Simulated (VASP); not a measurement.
**BaZr2O3: single point with PBE**

BaZr2O3:

```xyz
6
Lattice="2.1453 -6.4070 0.0000 2.1453 6.4070 0.0000 0.0000 0.0000 3.8263" Properties=species:S:1:pos:R:3 pbc="T T T"
Ba    0.0000    0.0000    1.9132
Zr    2.1453   -2.1262    0.0000
Zr    2.1453    2.1262    0.0000
O     2.1453    4.3104    0.0000
O     2.1453   -4.3104    0.0000
O     2.1453    0.0000    0.0000
```

The cell was generated, and may not be a known phase.

| Quantity | Value |
| --- | --- |
| Program | VASP 6.6.1 |
| Task | single point |
| Functional | PBE |
| Potentials or basis | VASP PAW PBE potentials, release 64 (Ba_sv, Zr_sv, O) |
| Cutoff | 600 eV |
| k mesh | 3 × 3 × 3 |
| Occupations | gaussian, width 0.15 eV |
| Spin | no spin polarisation |
| Dipole correction | no |
| Further INCAR settings | ALGO = Normal; EDIFF = 1e-06; NBANDS = 35 |

| Item | Value |
| --- | --- |
| Pressure | 1.3 GPa |
| Largest force | 0.037 eV/Å |
| Band gap on the k mesh | zero (bands 26 and 27 overlap by 0.85 eV) |

Forces in eV/Å, atoms in the order of the input:
```
Ba   0.000  0.000  0.000
Zr   0.000  0.012  0.000
Zr   0.000 -0.012  0.000
O    0.000 -0.037  0.000
O    0.000  0.037  0.000
O    0.000  0.000  0.000
```

Levels at points of the mesh, in eV from the Fermi level:
```tsv
k point	band 23	band 24	band 25	band 26	band 27	band 28	band 29	band 30
(0.00, 0.00, 0.00)	-4.14	-4.02	-2.94	-1.21	-0.70	0.53	1.46	1.51
```

It took 86 s on 1 thread of Intel Xeon 8481C, on a shared host, peak memory 0.29 GiB.

Caveat: the k points lie up to 0.55 Å⁻¹ apart, too coarse for converged energies and pressures of a metal; spin-orbit coupling is left out, which moves the levels of the heavy elements.
